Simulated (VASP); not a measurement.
# Ba8Hf7NiO24 (a cell with a defect) in VASP: single point with PBEsol

Aim: the single point of Ba8Hf7NiO24 (a cell with a defect) with PBEsol.

All numbers are computed with VASP 6.6.1; they aren't measurements. Logs are shortened: lines on timing, memory, paths and dates and some standing lists are left out, and cuts for length are marked.

## Step 1: The cell of the first run

The cell holds a defect, 40 atoms: a = 8.315 Å, b = 8.315 Å, c = 8.315 Å, α = 90.00°, β = 90.00°, γ = 90.00°.

## Step 2: Single point, PBEsol, collinear spin, ferromagnetic start

The input, INCAR:

```
PREC = Accurate ; ENCUT = 520
EDIFF = 1E-6 ; ISMEAR = -1
SIGMA = 0.05 ; LREAL = Auto
LASPH = True ; NELM = 200
ALGO = Normal ; ISIF = 2
LWAVE = False ; LCHARG = False
ISPIN = 2 ; MAGMOM = 0 0 0 0 0 0 0 0 2 0 0 0 0 0 0 0 0 0 0 0 0 0 0 0 0 0 0 0 0 0 0 0 0 0 0 0 0 0 0 0
LORBIT = 11 ; LMAXMIX = 4
GGA = PS ; ISYM = 0
NBANDS = 182 ; GGA_COMPAT = False
```

The input, KPOINTS:

```
Automatic mesh
0
Gamma
  1 1 1
  0.25 0.25 0.25
```

The input, POSCAR:

```
Ba8Hf7NiO24
1.0
    8.3151870000      0.0000000000      0.0000000000
    0.0000000000      8.3151870000      0.0000000000
    0.0000000000      0.0000000000      8.3151870000
Ba Ni Hf O
8 1 7 24
Direct
    0.0038740000      0.0044840000      0.0047750000
    0.0038490000      0.0044350000      0.4964280000
    0.0037330000      0.4963470000      0.0044840000
    0.0040550000      0.4961520000      0.4964600000
    0.4957910000      0.0043740000      0.0045780000
    0.4957750000      0.0044100000      0.4966420000
    0.4959120000      0.4964290000      0.0045730000
    0.4955190000      0.4961710000      0.4964300000
    0.2498150000      0.2503610000      0.2505520000
    0.2498160000      0.2503360000      0.7507310000
    0.2498120000      0.7504240000      0.2505180000
    0.2498010000      0.7503450000      0.7505160000
    0.7498180000      0.2503640000      0.2505660000
    0.7498110000      0.2503500000      0.7505300000
    0.7498010000      0.7503390000      0.2505810000
    0.7498310000      0.7503420000      0.7505110000
    0.2497610000      0.2496390000      0.0096940000
    0.2496880000      0.2510780000      0.4911090000
    0.2497430000      0.7499650000      0.0018010000
    0.2498310000      0.7506740000      0.4992130000
    0.7497380000      0.2500440000      0.0018310000
    0.7497830000      0.2506180000      0.4992420000
    0.7497770000      0.7504950000      0.0014660000
    0.7497470000      0.7502620000      0.4995930000
    0.0089830000      0.2500000000      0.2506180000
    0.0010980000      0.2497020000      0.7504830000
    0.0011010000      0.7500220000      0.2506240000
    0.0007420000      0.7508550000      0.7505200000
    0.4904280000      0.2505670000      0.2505190000
    0.4984980000      0.2509070000      0.7504890000
    0.4985110000      0.7506640000      0.2504850000
    0.4988490000      0.7496930000      0.7506040000
    0.2491820000      0.0095810000      0.2496330000
    0.2504330000      0.0016170000      0.7501640000
    0.2503280000      0.4909910000      0.2513050000
    0.2492150000      0.4990140000      0.7505880000
    0.7498490000      0.0016550000      0.2506180000
    0.7490720000      0.0012790000      0.7501090000
    0.7497710000      0.4990440000      0.2501960000
    0.7505450000      0.4993970000      0.7508910000
```

Potentials or basis: VASP PAW PBE potentials, release 64 (Ba_sv, Ni, Hf_pv, O).

Started as:

```console
$ cat potpaw_PBE.64/Ba_sv/POTCAR potpaw_PBE.64/Ni/POTCAR potpaw_PBE.64/Hf_pv/POTCAR potpaw_PBE.64/O/POTCAR > POTCAR
$ mpirun -np 1 vasp_std > vasp.out
```

OUTCAR:

```text
PREC = Accurate
   ENCUT = 520
   EDIFF = 1E-6
   ISMEAR = -1
   LREAL = Auto
   LASPH = True
   NELM = 200
   ISIF = 2
   ISPIN = 2
   LORBIT = 11
   GGA = PS
   ISYM = 0

 ion  position               nearest neighbor table
   1  0.004  0.004  0.005-  33 2.88  17 2.89  25 2.89  26 2.94  21 2.94  37 2.94  27 2.94  19 2.94
                            34 2.95  28 2.99  23 2.99  38 3.00   9 3.54  13 3.58  11 3.58  10 3.58
   2  0.004  0.004  0.496-  25 2.89  33 2.89  18 2.90  26 2.94  20 2.94  37 2.94  27 2.94  22 2.94
                            34 2.94  28 2.99  24 2.99  38 2.99   9 3.54  13 3.58  11 3.58  10 3.58
   3  0.004  0.496  0.004-  25 2.90  17 2.90  35 2.90  36 2.94  19 2.94  39 2.94  27 2.94  21 2.94
                            26 2.94  40 2.98  23 2.99  28 2.99   9 3.54  10 3.58  13 3.58  11 3.58
   4  0.004  0.496  0.496-  18 2.89  35 2.89  25 2.89  36 2.94  27 2.94  22 2.94  20 2.94  26 2.94
                            39 2.94  40 2.99  24 2.99  28 2.99   9 3.54  10 3.58  13 3.58  11 3.58
   5  0.496  0.004  0.005-  17 2.89  33 2.89  29 2.89  31 2.94  21 2.94  34 2.94  37 2.94  19 2.94
                            30 2.94  38 2.99  23 2.99  32 2.99   9 3.54  10 3.58  11 3.58  13 3.58
   6  0.496  0.004  0.497-  29 2.89  18 2.90  33 2.90  34 2.93  20 2.94  31 2.94  37 2.94  22 2.94
                            30 2.94  38 2.98  24 2.99  32 2.99   9 3.54  10 3.58  11 3.58  13 3.58
   7  0.496  0.496  0.005-  29 2.89  35 2.90  17 2.90  39 2.94  30 2.94  19 2.94  31 2.94  21 2.94
                            36 2.94  32 2.98  23 2.99  40 2.99   9 3.54  13 3.58  10 3.58  11 3.58
   8  0.496  0.496  0.496-  35 2.88  18 2.89  29 2.89  30 2.94  22 2.94  20 2.94  31 2.94  36 2.94
                            39 2.94  32 2.99  24 2.99  40 3.00   9 3.54  10 3.58  11 3.58  13 3.58
   9  0.250  0.250  0.251-  18 2.00  29 2.00  35 2.00  33 2.00  25 2.00  17 2.00   8 3.54   4 3.54
[... 37 lines left out ...]
  39  0.750  0.499  0.250-  13 2.07  15 2.09   7 2.94   3 2.94   8 2.94   4 2.94
  40  0.751  0.499  0.751-  14 2.07  16 2.09   3 2.98   4 2.99   7 2.99   8 3.00

IMPORTANT INFORMATION: All symmetrisations will be switched off!
NOSYMM: (Re-)initialisation of all symmetry stuff for point group C_1.

----------------------------------------------------------------------------------------

                                     Primitive cell

  volume of cell :     574.9314

  direct lattice vectors                    reciprocal lattice vectors
     8.315187000  0.000000000  0.000000000     0.120261877  0.000000000  0.000000000
     0.000000000  8.315187000  0.000000000     0.000000000  0.120261877  0.000000000
     0.000000000  0.000000000  8.315187000     0.000000000  0.000000000  0.120261877

  length of vectors
     8.315187000  8.315187000  8.315187000     0.120261877  0.120261877  0.120261877

  position of ions in fractional coordinates (direct lattice)
     0.003874000  0.004484000  0.004775000
     0.003849000  0.004435000  0.496428000
     0.003733000  0.496347000  0.004484000
     0.004055000  0.496152000  0.496460000
     0.495791000  0.004374000  0.004578000
     0.495775000  0.004410000  0.496642000
[... 32 lines left out ...]
     0.749771000  0.499044000  0.250196000
[... 153 lines left out ...]

 k-point     1 :       0.2500    0.2500    0.2500
  band No.  band energies     occupation
      1     -26.8090      1.00000
      2     -26.8072      1.00000
      3     -26.8069      1.00000
      4     -26.7540      1.00000
      5     -26.7539      1.00000
      6     -26.7536      1.00000
[... 657 lines left out ...]
    163       7.8136      0.00000
    164       7.8919      0.00000
 Fermi energy:         2.6361152588

 spin component 2

 k-point     1 :       0.2500    0.2500    0.2500
  band No.  band energies     occupation
      1     -26.8090      1.00000
      2     -26.8073      1.00000
      3     -26.8069      1.00000
      4     -26.7540      1.00000
      5     -26.7539      1.00000
      6     -26.7536      1.00000
[... 657 lines left out ...]
    163       7.8135      0.00000
    164       7.8919      0.00000
 [bands above 164 left out]

------------------------ aborting loop because EDIFF is reached ----------------------------------------

  FORCE on cell =-STRESS in cart. coord.  units (eV):
  Direction    XX          YY          ZZ          XY          YZ          ZX
  --------------------------------------------------------------------------------------
  -------------------------------------------------------------------------------------
  Total      -15.6159013    -15.6128256    -15.6122802     -0.0044082     -0.0051762      0.0022442
  in kB      -43.5172633    -43.5086922    -43.5071723     -0.0122844     -0.0144245      0.0062541
  external PRESSURE =     -43.5110426 kB  Pullay stress =       0.0000000 kB

 VOLUME and BASIS-vectors are now :
 -----------------------------------------------------------------------------
  energy-cutoff  :      520.00
  volume of cell :      574.93
      direct lattice vectors                 reciprocal lattice vectors
     8.315187000  0.000000000  0.000000000     0.120261877  0.000000000  0.000000000
     0.000000000  8.315187000  0.000000000     0.000000000  0.120261877  0.000000000
     0.000000000  0.000000000  8.315187000     0.000000000  0.000000000  0.120261877

 POSITION                                       TOTAL-FORCE (eV/Angst)
 -----------------------------------------------------------------------------------
      0.03221      0.03729      0.03971        -0.018856     -0.021609     -0.023955
      0.03201      0.03688      4.12789        -0.015009     -0.017915      0.020235
      0.03104      4.12722      0.03729        -0.012246      0.016878     -0.011986
      0.03372      4.12560      4.12816        -0.022661      0.021059      0.016290
      4.12259      0.03637      0.03807         0.019033     -0.016422     -0.015423
      4.12246      0.03667      4.12967         0.015775     -0.016926      0.010530
[... 32 lines left out ...]
      6.23449      4.14964      2.08043        -0.001648      0.003510      0.002255
      6.24092      4.15258      6.24380        -0.005274     -0.002519     -0.005253
 -----------------------------------------------------------------------------------
    total drift:                               -0.018533      0.009808      0.008465

  FREE ENERGIE OF THE ION-ELECTRON SYSTEM (eV)
  ---------------------------------------------------
  free  energy   TOTEN  =      -349.5077019818 eV

  energy  without entropy=     -349.5071746215  energy(sigma->0) =     -349.50743830

 total charge

# of ion       s       p       d       tot
------------------------------------------
    1        1.998   5.619   0.285   7.902
    2        1.998   5.619   0.284   7.901
    3        1.998   5.619   0.284   7.901
    4        1.998   5.619   0.285   7.901
    5        1.998   5.619   0.285   7.901
    6        1.998   5.619   0.284   7.901
[... 32 lines left out ...]
   39        1.554   3.479   0.000   5.033
   40        1.554   3.475   0.000   5.029
--------------------------------------------------
tot         56.028 175.296  21.057 252.381

 magnetization (x)

# of ion       s       p       d       tot
------------------------------------------
    1       -0.000   0.000   0.000   0.000
    2       -0.000   0.000   0.000   0.000
    3        0.000   0.000   0.000   0.000
    4       -0.000   0.000   0.000   0.000
    5       -0.000   0.000   0.000   0.000
    6       -0.000   0.000   0.000   0.000
[... 32 lines left out ...]
   39        0.000  -0.000   0.000  -0.000
   40       -0.000  -0.000   0.000  -0.000
--------------------------------------------------
tot          0.000  -0.001   0.001  -0.000
```

It took 86 min on 1 thread of Intel Xeon 8259CL, shared host; peak memory 1.1 GiB.

What came out:

```
Free energy                                           : -349.5077 eV
Pressure                                              : -4.4 GPa
Largest force                                         : 0.144 eV/Å
Band gap on the k mesh                                : 0.88 eV
Net moment                                            : 0.00 μB per cell
Valence electrons inside the program's atomic spheres : Ba 7.90; Ni 8.98; Hf 8.54, 8.61, 8.58 (each value once); O 4.93, 5.03 (each value once)
```

Forces in eV/Å, atoms in the order of the input:
```
Ba  -0.019 -0.022 -0.024
Ba  -0.015 -0.018  0.020
Ba  -0.012  0.017 -0.012
Ba  -0.023  0.021  0.016
Ba   0.019 -0.016 -0.015
Ba   0.016 -0.017  0.011
Ba   0.012  0.013 -0.016
Ba   0.024  0.021  0.018
Ni  -0.002 -0.001  0.000
Hf  -0.003 -0.001  0.000
Hf  -0.002 -0.002  0.000
Hf  -0.002  0.000 -0.001
Hf  -0.002 -0.002 -0.004
Hf  -0.001 -0.001  0.000
Hf   0.000  0.001 -0.002
Hf  -0.001  0.000 -0.001
O    0.001  0.037 -0.134
O    0.005 -0.040  0.138
O    0.001  0.006  0.003
O    0.001 -0.008  0.003
O    0.002  0.003  0.000
O   -0.001 -0.004  0.001
O    0.002  0.000  0.003
O    0.001 -0.004 -0.002
O   -0.133  0.022 -0.005
O   -0.003  0.004  0.000
O   -0.005  0.003 -0.005
O    0.002 -0.002  0.000
O    0.135 -0.021 -0.001
O    0.000  0.000  0.000
O   -0.002 -0.004  0.002
O    0.002  0.001 -0.002
O    0.025 -0.134  0.039
O   -0.003  0.002  0.008
O   -0.019  0.137 -0.038
O    0.003  0.004 -0.003
O    0.001  0.000  0.004
O    0.003  0.003  0.005
O   -0.002  0.004  0.002
O   -0.005 -0.003 -0.005
```

Caveat: the moments typed at the start vanished in this run; the PAW data sets were made with another functional, which shifts forces and pressure a little; spin-orbit coupling is left out, which moves the levels of the heavy elements.
